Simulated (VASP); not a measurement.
Wanted: the native input for a VASP 6.6.1 run.

```yaml
Task: relaxation of cell and atoms
Functional: PBE
Potentials_or_basis: VASP PAW PBE potentials, release 64 (Be)
Cutoff: 600 eV
k_mesh: 20 × 20 × 20
Occupations: gaussian, width 0.02 eV
Spin: no spin polarisation
Dipole_correction: no
Further_INCAR_settings: ALGO = Normal; EDIFF = 1e-06; IBRION = 2; EDIFFG = -0.01; NSW = 100; ISIF = 3
```

The structure of Be lies in POSCAR:

```
Be
1.0
    0.0000000000      1.5790488000      1.5790488000
    1.5790488000      0.0000000000      1.5790488000
    1.5790488000      1.5790488000      0.0000000000
Be
1
Direct
    0.0000000000      0.0000000000      0.0000000000
```

This isn't the form of Be at room conditions, which is hcp.

These files were run (other wordings do the same):

INCAR

```
SYSTEM = Be
PREC     = Accurate       ! precision mode
ENCUT    = 600            ! plane-wave cutoff, eV
EDIFF    = 1E-6           ! SCF threshold, eV
ISMEAR   = 0              ! smearing method
SIGMA    = 0.02           ! smearing width, eV
LREAL    = .False.        ! projectors in reciprocal space
LASPH    = .True.         ! aspherical terms in the spheres
NELM     = 100            ! most SCF steps
ALGO     = Normal         ! electronic algorithm
ISIF     = 3              ! what is computed and relaxed
LWAVE    = .False.        ! write WAVECAR
LCHARG   = .False.        ! write CHGCAR
GGA      = PE             ! functional
IBRION   = 2              ! ionic algorithm
NSW      = 100            ! ionic steps
EDIFFG   = -0.01          ! ionic threshold
```

KPOINTS

```
Automatic mesh
0
Gamma
  20 20 20
  0 0 0
```

Potentials or basis: VASP PAW PBE potentials, release 64 (Be).

Run with:

```sh
$ cat potpaw_PBE.64/Be/POTCAR > POTCAR
$ mpirun -np 1 vasp_std > vasp.out
```

It gave:

* Pressure after relaxing: -0.1 GPa
* Band gap on the k mesh: zero (bands 1 and 2 overlap by 1.01 eV)

Run time: 8.1 s on 1 thread of Intel Xeon 8481C (shared host), peak memory 0.12 GiB.
